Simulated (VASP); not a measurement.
Crystal: Ce.

```
Ce
1.0
     0.00000    2.26119    2.26119
     2.26119    0.00000    2.26119
     2.26119    2.26119    0.00000
Ce
1
Direct
  0.00000 0.00000 0.00000
```

Base run:

| Quantity | Value |
| --- | --- |
| Program | VASP 6.6.1 |
| Functional | LDA |
| Potentials or basis | VASP PAW LDA potentials, release 64 (Ce) |
| Cutoff | 500 eV |
| k mesh | 12 × 12 × 12 |
| Occupations | methfessel-paxton, width 0.3 eV |
| Spin | collinear spin, ferromagnetic start |
| Starting moments | [1.0] μB |

Its results: band gap on the k mesh zero (filled and empty bands overlap); pressure -1.0 GPa; net moment 0.00 μB per cell.

The run is repeated on the same cell with these changes: occupations from methfessel-paxton, width 0.3 eV to fermi-dirac, width 1 eV. What comes out?

Band gap on the k mesh zero (filled and empty bands overlap); pressure 21.3 GPa; net moment 0.00 μB per cell.

Caveats: the magnetic or orbital state may not be the lowest; the moments typed at the start vanished in this run; spin-orbit coupling is left out, which moves the levels of the heavy elements; semilocal functionals describe open f shells poorly, which spoils levels, moments and volumes; the cell stands under pressure (at least some runs); so wide a smearing shifts energies and pressures (at least some runs).

Of two timed runs behind this (LDA single point), the shorter needed 25 s of wall time and the longer 43 s, on one MPI rank of Intel Xeon (Emerald Rapids). Launch command: `mpirun -np 1 vasp_std > vasp.out`. The hosts were shared, so the times are rough.
